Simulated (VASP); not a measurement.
# CrCuO2 (C2/m) in VASP: notebook

Runs on CrCuO2. Level: r2SCAN. Tasks: single point.

Program: VASP 6.6.1. These are calculated values, not measurements. Logs are shortened: lines on timing, memory, paths and dates and some standing lists are left out, and cuts for length are marked.

## Step 1: The cell of the first run

It takes space group C2/m (No. 12, monoclinic). Conventional cell: a = 5.087 Å, b = 2.982 Å, c = 5.943 Å, α = 90.00°, β = 106.20°, γ = 90.00°. Within 2.6 Å of Cr (site symmetry 2/m) lie 6 O at 1.99 Å. Within 2.4 Å of Cu (site symmetry 2/m) lie 2 O at 1.84 Å. O (site symmetry m) has 1 Cu at 1.84 Å and 3 Cr at 1.99 Å within 2.4 Å.

## Step 2: Single point, r2SCAN, collinear spin, antiferromagnetic start

The input, POSCAR:

```
CrCuO2
1.0
   -4.4056495647     -2.5436029621      0.0168853190
    1.4908491553     -2.5822264833      0.0000000000
    1.4524929142      0.8385971750      5.7018501707
Cr Cu O
2 2 4
Direct
    0.5000000000      0.0000000000      1.5000000000
    1.0000000000      0.5000000000      1.5000000000
    0.0000000000      0.0000000000      0.0000000000
    0.5000000000      0.5000000000      0.0000000000
    0.1061147550      0.0000000000      0.3219932796
    0.8938852450      0.0000000000      2.6780067204
    0.6061147553      0.5000000000      0.3219932803
    1.3938852447      0.5000000000      2.6780067197
```

The input, INCAR.step1:

```
PREC     = Accurate       # precision mode
ENCUT    = 660            # plane-wave cutoff, eV
ISMEAR   = 0              # smearing method
SIGMA    = 0.05           # smearing width, eV
LREAL    = False          # projectors in reciprocal space
LASPH    = True           # aspherical terms in the spheres
NELM     = 200            # most SCF steps
ISPIN    = 2              # spin polarisation
MAGMOM   = 2.65 -2.65 -0.05 0.05 0 0 0 0 # initial moments
LMAXMIX  = 4              # l up to which the mixer works
NBANDS   = 49             # bands
GGA      = PE             # functional
ALGO     = Normal         # electronic algorithm
EDIFF    = 1E-5           # SCF threshold, eV
LWAVE    = True           # write WAVECAR
LCHARG   = False          # write CHGCAR
GGA_COMPAT= False        
KPAR     = 4
```

The input, INCAR.step2:

```
PREC     = Accurate       # precision mode
ENCUT    = 660            # plane-wave cutoff, eV
EDIFF    = 1E-6           # SCF threshold, eV
ISMEAR   = 0              # smearing method
SIGMA    = 0.05           # smearing width, eV
LREAL    = False          # projectors in reciprocal space
LASPH    = True           # aspherical terms in the spheres
NELM     = 200            # most SCF steps
ALGO     = Normal         # electronic algorithm
ISIF     = 2              # what is computed and relaxed
LWAVE    = False          # write WAVECAR
LCHARG   = True           # write CHGCAR
ISPIN    = 2              # spin polarisation
MAGMOM   = 2.65 -2.65 -0.05 0.05 0 0 0 0 # initial moments
LORBIT   = 11             # projections on sites
LMAXMIX  = 4              # l up to which the mixer works
METAGGA  = R2SCAN         # meta-GGA
LMIXTAU  = True         
LVHAR    = True         
NBANDS   = 49             # bands
ISTART   = 1            
GGA_COMPAT= False        
KPAR     = 4
```

The input, KPOINTS:

```
regular mesh
0
Gamma
  6 8 4
```

Potentials or basis: VASP PAW PBE potentials, release 64 (Cr_pv, Cu, O).

On the command line:

```console
$ cat potpaw_PBE.64/Cr_pv/POTCAR potpaw_PBE.64/Cu/POTCAR potpaw_PBE.64/O/POTCAR > POTCAR
$ cp INCAR.step1 INCAR
$ mpirun -np 4 vasp_std > vasp.out
$ cp INCAR.step2 INCAR
$ mpirun -np 4 vasp_std > vasp.out
```

OUTCAR:

```text
PREC = Accurate
   ENCUT = 660
   EDIFF = 1E-6
   ISMEAR = 0
   LREAL = False
   LASPH = True
   NELM = 200
   ISIF = 2
   ISPIN = 2
   LORBIT = 11
   METAGGA = R2SCAN
   ISTART = 1

 ion  position               nearest neighbor table
   1  0.500  0.000  0.500-   5 1.99   6 1.99   7 1.99   8 1.99   7 1.99   8 1.99   2 2.95   2 2.95
                             2 2.95   2 2.95
   2  0.000  0.500  0.500-   7 1.99   8 1.99   5 1.99   6 1.99   5 1.99   6 1.99   1 2.95   1 2.95
                             1 2.95   1 2.95
   3  0.000  0.000  0.000-   5 1.84   6 1.84
   4  0.500  0.500  0.000-   7 1.84   8 1.84
   5  0.106  0.000  0.322-   3 1.84   1 1.99   2 1.99   2 1.99
   6  0.894  0.000  0.678-   3 1.84   1 1.99   2 1.99   2 1.99
   7  0.606  0.500  0.322-   4 1.84   2 1.99   1 1.99   1 1.99
   8  0.394  0.500  0.678-   4 1.84   2 1.99   1 1.99   1 1.99

  LATTYP: Found a simple monoclinic cell.
 ALAT       =     5.0872339468
 B/A-ratio  =     0.5861138571
 C/A-ratio  =     1.1682981710
 COS(beta)  =    -0.2790083251

  Lattice vectors:

 A1 = (  -4.4056495647,  -2.5436029621,   0.0168853190)
 A2 = (   1.4908491553,  -2.5822264833,   0.0000000000)
 A3 = (   1.4524929142,   0.8385971750,   5.7018501707)

Analysis of symmetry for initial positions (statically):
=====================================================================
 Subroutine PRICEL returns following result:

  LATTYP: Found a base centered monoclinic cell.
 ALAT       =     5.0872339468
 B/A-ratio  =     0.5861138571
 C/A-ratio  =     1.1682981710
 COS(beta)  =    -0.2790083251
[... 12 lines left out ...]
 Subroutine GETGRP returns: Found  4 space group operations
 (whereof  4 operations were pure point group operations)
 out of a pool of  4 trial point group operations.

The static configuration has the point symmetry C_2h.

Analysis of symmetry for dynamics (positions and initial velocities):
=====================================================================
 Subroutine PRICEL returns following result:

  LATTYP: Found a base centered monoclinic cell.
 ALAT       =     5.0872339468
 B/A-ratio  =     0.5861138571
 C/A-ratio  =     1.1682981710
 COS(beta)  =    -0.2790083251
[... 12 lines left out ...]
 Subroutine GETGRP returns: Found  4 space group operations
 (whereof  4 operations were pure point group operations)
 out of a pool of  4 trial point group operations.

The dynamic configuration has the point symmetry C_2h.

Analysis of structural, dynamic, and magnetic symmetry:
=====================================================================
 Subroutine PRICEL returns following result:

  LATTYP: Found a base centered monoclinic cell.
 ALAT       =     5.0872339468
 B/A-ratio  =     0.5861138571
 C/A-ratio  =     1.1682981710
 COS(beta)  =    -0.2790083251
[... 12 lines left out ...]
 Subroutine GETGRP returns: Found  4 space group operations
 (whereof  4 operations were pure point group operations)
 out of a pool of  4 trial point group operations.

The overall configuration has the point symmetry C_2h.

 Subroutine INISYM returns: Found  4 space group operations
 (whereof  4 operations are pure point group operations),
 and found     2 'primitive' translations

----------------------------------------------------------------------------------------

                                     Primitive cell

  volume of cell :      43.2865

  direct lattice vectors                    reciprocal lattice vectors
    -2.948249360  0.019311761  0.008442660    -0.337759587  0.192257111  0.057764958
    -1.457400205 -2.562914723  0.008442660    -0.002380251 -0.388636939  0.057764958
     1.452492914  0.838597175  5.701850171     0.000503641  0.000290777  0.175210605

  length of vectors
     2.948324696  2.948324696  5.943406116     0.392913637  0.392913637  0.175211571

  position of ions in fractional coordinates (direct lattice)
     0.500000000  0.500000000  0.500000000
     0.000000000  0.000000000  0.000000000
     0.106114755  0.106114755  0.321993280
     0.893885245  0.893885245  0.678006720

  ion indices of the primitive-cell ions
   primitive index   ion index
                 1           1
[... 60 lines left out ...]
   dimension x,y,z NGX =    48 NGY =   28 NGZ =   50
   dimension x,y,z NGXF=    96 NGYF=   56 NGZF=  100
   ions per type =               2   2   4
   NGX,Y,Z   is equivalent  to a cutoff of  15.69, 15.61, 13.99 a.u.
   NGXF,Y,Z  is equivalent  to a cutoff of  31.37, 31.22, 27.97 a.u.
 SYSTEM =  unknown system
   PREC   = accura    normal or accurate (medium, high low for compatibility)
   ISTART =      1    job   : 0-new  1-cont  2-samecut
   ICHARG =      0    charge: 1-file 2-atom 10-const
   ISPIN  =      2    spin polarized calculation?
   LNONCOLLINEAR =      F non collinear calculations
   LSORBIT =      F    spin-orbit coupling
   LASPH  =      T    aspherical Exc in radial PAW
   ENCUT  =  660.0 eV  48.51 Ry    6.96 a.u.  10.66  6.25 12.45*2*pi/ulx,y,z
   NELM   =    200;   NELMIN=  2; NELMDL=  0     # of ELM steps
   EDIFF  = 0.1E-05   stopping-criterion for ELM
   LREAL  =      F    real-space projection
   EDIFFG = 0.1E-04   stopping-criterion for IOM
   NSW    =      0    number of steps for IOM
   IBRION =     -1    ionic relax: 0-MD 1-quasi-New 2-CG
   NFREE  =      0    steps in history (QN), initial steepest desc. (CG)
   ISIF   =      2    stress and relaxation
   ISYM   =      2    0-nonsym 1-usesym 2-fastsym
   POTIM  = 0.5000    time-step for ionic-motion
   TEBEG  =    0.0;   TEEND  =   0.0 temperature during run
   PSTRESS=    0.0 pullay stress
   NELECT =      70.0000    total number of electrons
   NUPDOWN=      -1.0000    fix difference up-down
   EMIN   =  10.00;   EMAX   =-10.00  energy-range for DOS
   EFERMI =   0.00;   METHOD = LEGACY
   ISMEAR =     0;   SIGMA  =   0.05  broadening in eV -4-tet -1-fermi 0-gaus
   EFERMI_NEDOS =   21; number of points for ismear=-14 and -15
   IALGO  =     38    algorithm
   IMIX   =      4    mixing-type and parameters
     AMIX     =   0.40;   BMIX     =  1.00
     AMIX_MAG =   1.60;   BMIX_MAG =  1.00
  volume/ion in A,a.u.               =      10.82        73.03
  Fermi-wavevector in a.u.,A,eV,Ry     =   1.525153  2.882121 31.648382  2.326090
  Thomas-Fermi vector in A             =   2.633362
   LORBIT       =     11    0 simple, 1 ext, 2 COOP (PROOUT), +10 PAW based schemes
   METAGGA = R2SCAN    functional components
   LHFCALC =     F    Hartree Fock is set to
   AEXX    =    0.0000 exact exchange contribution
   IVDW    =     0    specifies the selected vdW correction
   LEPSILON=     F    determine dielectric tensor
   LRPA    =     F    only Hartree local field effects (RPA)
 spin polarized calculation
 Gauss-broadening in eV      SIGMA  =   0.05
  energy-cutoff  :      660.00
  volume of cell :       86.57
 maximum number of plane-waves:      3356
 NGX is ok and might be reduce to    48
   NGX = 21   NGY = 13   NGZ = 25

 number of electron      69.9999989 magnetization       0.0000000

 number of electron      69.9999989 magnetization      -0.0000000

 Free energy of the ion-electron system (eV)
  ---------------------------------------------------
  ext. energy  EPLUGINS =         0.00000000
  ---------------------------------------------------
  free energy    TOTEN  =       -89.78663283 eV

  energy without entropy =      -89.78663283  energy(sigma->0) =      -89.78663283

 E-fermi :   5.9093     XC(G=0): -12.3561

 val. band max:        5.6417087935   @ k =   0.5000   0.5000   0.5000
 cond. band min:       7.1279241018   @ k =   0.0000   0.0000   0.0000
 fundamental gap:      1.4862153083
 Fermi energy:         5.9092525730

 spin component 1

 k-point     1 :       0.0000    0.0000    0.0000
  band No.  band energies     occupation
      1     -40.4097      1.00000
      2     -40.3379      1.00000
      3     -40.3091      1.00000
      4     -36.7549      1.00000
      5     -36.6922      1.00000
      6     -36.6242      1.00000
[... 1189 lines left out ...]
     46      12.5568      0.00000
     47      14.1775      0.00000

 [... further k-points ...]

 spin component 2

 k-point     1 :       0.0000    0.0000    0.0000
  band No.  band energies     occupation
      1     -40.4097      1.00000
      2     -40.3379      1.00000
      3     -40.3091      1.00000
      4     -36.7549      1.00000
      5     -36.6922      1.00000
      6     -36.6242      1.00000
[... 1189 lines left out ...]
     46      12.5568      0.00000
     47      14.1775      0.00000

 [... further k-points ...]

 [bands above 47 left out]

------------------------ aborting loop because EDIFF is reached ----------------------------------------

  FORCE on cell =-STRESS in cart. coord.  units (eV):
  Direction    XX          YY          ZZ          XY          YZ          ZX
  --------------------------------------------------------------------------------------
  -------------------------------------------------------------------------------------
  Total        0.1971982      0.2011328      0.9247550     -0.0034075     -0.0045294     -0.0080448
  in kB        3.6494787      3.7222951     17.1141231     -0.0630608     -0.0838243     -0.1488831
  external PRESSURE =       8.1619656 kB  Pullay stress =       0.0000000 kB

 VOLUME and BASIS-vectors are now :
 -----------------------------------------------------------------------------
  energy-cutoff  :      660.00
  volume of cell :       86.57
      direct lattice vectors                 reciprocal lattice vectors
    -4.405649565 -2.543602962  0.016885319    -0.170069919 -0.098189914  0.057764958
     1.490849155 -2.582226483  0.000000000     0.167689668 -0.290447025  0.000000000
     1.452492914  0.838597175  5.701850171     0.000503641  0.000290777  0.175210605

 POSITION                                       TOTAL-FORCE (eV/Angst)
 -----------------------------------------------------------------------------------
     -1.47658     -0.85250      2.85937        -0.000000     -0.000000     -0.000000
      1.47167     -0.87181      2.85093         0.000000     -0.000000     -0.000000
      0.00000      0.00000      0.00000        -0.000000      0.000000     -0.000000
     -1.45740     -2.56291      0.00844         0.000000     -0.000000     -0.000000
      0.00019      0.00011      1.83775         0.001315      0.000759      0.014468
     -2.95335     -1.70511      3.88099        -0.001315     -0.000759     -0.014468
     -1.45721     -2.56281      1.84619         0.001315      0.000759      0.014468
     -0.00510     -1.72443      3.87254        -0.001315     -0.000759     -0.014468
 -----------------------------------------------------------------------------------
    total drift:                               -0.000000      0.000000     -0.000000

  FREE ENERGIE OF THE ION-ELECTRON SYSTEM (eV)
  ---------------------------------------------------
  free  energy   TOTEN  =       -89.7866328269 eV

  energy  without entropy=      -89.7866328269  energy(sigma->0) =      -89.78663283

 total charge

# of ion       s       p       d       tot
------------------------------------------
    1        0.419   6.344   4.048  10.811
    2        0.419   6.344   4.048  10.811
    3        0.441   0.333   9.241  10.015
    4        0.441   0.333   9.241  10.015
    5        1.555   3.542   0.000   5.097
    6        1.555   3.542   0.000   5.097
    7        1.555   3.542   0.000   5.097
    8        1.555   3.542   0.000   5.097
--------------------------------------------------
tot          7.937  27.521  26.579  62.038

 magnetization (x)

# of ion       s       p       d       tot
------------------------------------------
    1        0.026   0.025   2.758   2.809
    2       -0.026  -0.025  -2.758  -2.809
    3       -0.007  -0.001   0.016   0.008
    4        0.007   0.001  -0.016  -0.008
    5        0.000   0.001   0.000   0.001
    6        0.000   0.001   0.000   0.001
    7       -0.000  -0.001   0.000  -0.001
    8       -0.000  -0.001   0.000  -0.001
--------------------------------------------------
tot          0.000   0.000   0.000   0.000
```

It took 18 min on 4 MPI ranks of AMD EPYC 9R14 (Zen 4), shared host; peak memory 0.73 GiB.

What came out:

```
Free energy                                           : -89.7866 eV
Pressure                                              : 0.8 GPa
Largest force                                         : 0.015 eV/Å
Band gap on the k mesh                                : 1.49 eV
Net moment                                            : 0.00 μB per cell
Site moments                                          : Cr +2.81, -2.81; Cu +0.01, -0.01; O +0.00, -0.00 μB
Valence electrons inside the program's atomic spheres : Cr 10.81; Cu 10.02; O 5.10
```

Forces in eV/Å, atoms in the order of the input:
```
Cr   0.000  0.000  0.000
Cr   0.000  0.000  0.000
Cu   0.000  0.000  0.000
Cu   0.000  0.000  0.000
O    0.001  0.001  0.014
O   -0.001 -0.001 -0.014
O    0.001  0.001  0.014
O   -0.001 -0.001 -0.014
```

Stress tensor (GPa, compression positive):
```
 0.36 -0.01 -0.01
-0.01  0.37 -0.01
-0.01 -0.01  1.71
```

Caveat: the PAW data sets were made with another functional, which shifts forces and pressure a little.

## Step 3: Single point, r2SCAN, collinear spin, antiferromagnetic start (volume scaled by 0.960)

The input, POSCAR:

```
CrCuO2
1.0
   -4.3075564645     -2.4869688845      0.0232538372
    1.4663017095     -2.5397090599      0.0000000000
    1.4139322538      0.8163341674      5.6900748889
Cr Cu O
2 2 4
Direct
    0.5000000000      0.0000000000      1.5000000000
    1.0000000000      0.5000000000      1.5000000000
    0.0000000000      0.0000000000      0.0000000000
    0.5000000000      0.5000000000      0.0000000000
    0.1049088631      0.0000000000      0.3197261822
    0.8950911369      0.0000000000      2.6802738178
    0.6049088536      0.5000000000      0.3197261476
    1.3950911464      0.5000000000      2.6802738524
```

The input, INCAR.step1:

```
PREC = Accurate
ENCUT = 660
ISMEAR = 0
SIGMA = 0.05
LREAL = False
LASPH = True
NELM = 200
ISPIN = 2
MAGMOM = 2.63 -2.63 -0.05 0.05 0 0 0 0
LMAXMIX = 4
NBANDS = 49
GGA = PE
ALGO = Normal
EDIFF = 1E-5
LWAVE = True
LCHARG = False
GGA_COMPAT = False
KPAR = 4
```

The input, INCAR.step2:

```
PREC = Accurate
ENCUT = 660
EDIFF = 1E-6
ISMEAR = 0
SIGMA = 0.05
LREAL = False
LASPH = True
NELM = 200
ALGO = Normal
ISIF = 2
LWAVE = False
LCHARG = False
ISPIN = 2
MAGMOM = 2.63 -2.63 -0.05 0.05 0 0 0 0
LORBIT = 11
LMAXMIX = 4
METAGGA = R2SCAN
LMIXTAU = True
NBANDS = 49
ISTART = 1
GGA_COMPAT = False
KPAR = 4
```

The input, KPOINTS:

```
Automatic mesh
0
Gamma
  6 8 4
```

Potentials or basis: VASP PAW PBE potentials, release 64 (Cr_pv, Cu, O).

On the command line:

```console
$ cat potpaw_PBE.64/Cr_pv/POTCAR potpaw_PBE.64/Cu/POTCAR potpaw_PBE.64/O/POTCAR > POTCAR
$ cp INCAR.step1 INCAR
$ mpirun -np 4 vasp_std > vasp.out
$ cp INCAR.step2 INCAR
$ mpirun -np 4 vasp_std > vasp.out
```

Run time: 13 min. Hardware: 4 MPI ranks of AMD EPYC 9R45 (Zen 5), shared host; peak memory 0.69 GiB.

Results (log left out):

```
Free energy                                           : -89.6927 eV
Pressure                                              : 7.9 GPa
Largest force                                         : 0.021 eV/Å
Band gap on the k mesh                                : 1.48 eV
Net moment                                            : 0.00 μB per cell
Site moments                                          : Cr +2.78, -2.78; Cu +0.01, -0.01; O -0.00, +0.00 μB
Valence electrons inside the program's atomic spheres : Cr 10.90; Cu 10.05; O 5.12
```

Forces on the atoms (eV/Å):
```
Cr   0.000  0.000  0.000
Cr   0.000  0.000  0.000
Cu   0.000  0.000  0.000
Cu   0.000  0.000  0.000
O    0.000  0.000  0.021
O    0.000  0.000 -0.021
O    0.000  0.000  0.021
O    0.000  0.000 -0.021
```

Stress tensor (GPa, compression positive):
```
 7.35  0.00 -0.01
 0.00  7.34  0.00
-0.01  0.00  8.91
```

Levels at points of the mesh, in eV from the valence-band top:
Spin up:
| k point | band 31 | band 32 | band 33 | band 34 | band 35 | band 36 | band 37 | band 38 | band 39 | band 40 |
| --- | --- | --- | --- | --- | --- | --- | --- | --- | --- | --- |
| (0.00, 0.00, 0.00) | -1.36 | -1.28 | -1.04 | -0.86 | -0.18 | 1.48 | 2.25 | 2.88 | 2.92 | 3.37 |
| (0.50, 0.00, 0.00) | -1.54 | -1.54 | -1.08 | -0.87 | -0.43 | 1.49 | 2.14 | 2.30 | 2.79 | 3.44 |
| (0.00, 0.50, 0.00) | -1.44 | -0.85 | -0.65 | -0.37 | -0.30 | 1.49 | 2.50 | 3.01 | 3.12 | 3.19 |
| (0.50, 0.50, 0.00) | -1.22 | -1.06 | -0.85 | -0.24 | -0.21 | 1.49 | 2.29 | 2.68 | 3.45 | 3.47 |
| (0.00, 0.00, 0.50) | -1.21 | -0.94 | -0.90 | -0.74 | -0.16 | 1.49 | 2.36 | 2.85 | 3.08 | 3.77 |
| (0.50, 0.00, 0.50) | -1.47 | -1.24 | -1.17 | -0.63 | -0.49 | 1.49 | 2.33 | 2.51 | 2.94 | 3.38 |
| (0.00, 0.50, 0.50) | -1.19 | -0.85 | -0.79 | -0.50 | -0.17 | 1.50 | 2.66 | 2.89 | 3.00 | 3.04 |
| (0.50, 0.50, 0.50) | -1.29 | -0.99 | -0.82 | -0.11 | 0.00 | 1.49 | 2.68 | 3.11 | 3.29 | 3.31 |
Spin down:
```tsv
k point	band 33	band 34	band 35	band 36	band 37	band 38
(0.00, 0.00, 0.00)	-1.04	-0.86	-0.18	1.48	2.25	2.88
(0.50, 0.00, 0.00)	-1.08	-0.87	-0.43	1.49	2.14	2.30
(0.00, 0.50, 0.00)	-0.65	-0.37	-0.30	1.49	2.50	3.01
(0.50, 0.50, 0.00)	-0.85	-0.24	-0.21	1.49	2.29	2.68
(0.00, 0.00, 0.50)	-0.90	-0.74	-0.16	1.49	2.36	2.85
(0.50, 0.00, 0.50)	-1.17	-0.63	-0.49	1.49	2.33	2.51
(0.00, 0.50, 0.50)	-0.79	-0.50	-0.17	1.50	2.66	2.89
(0.50, 0.50, 0.50)	-0.82	-0.11	0.00	1.49	2.68	3.11
```

Caveat: the PAW data sets were made with another functional, which shifts forces and pressure a little.
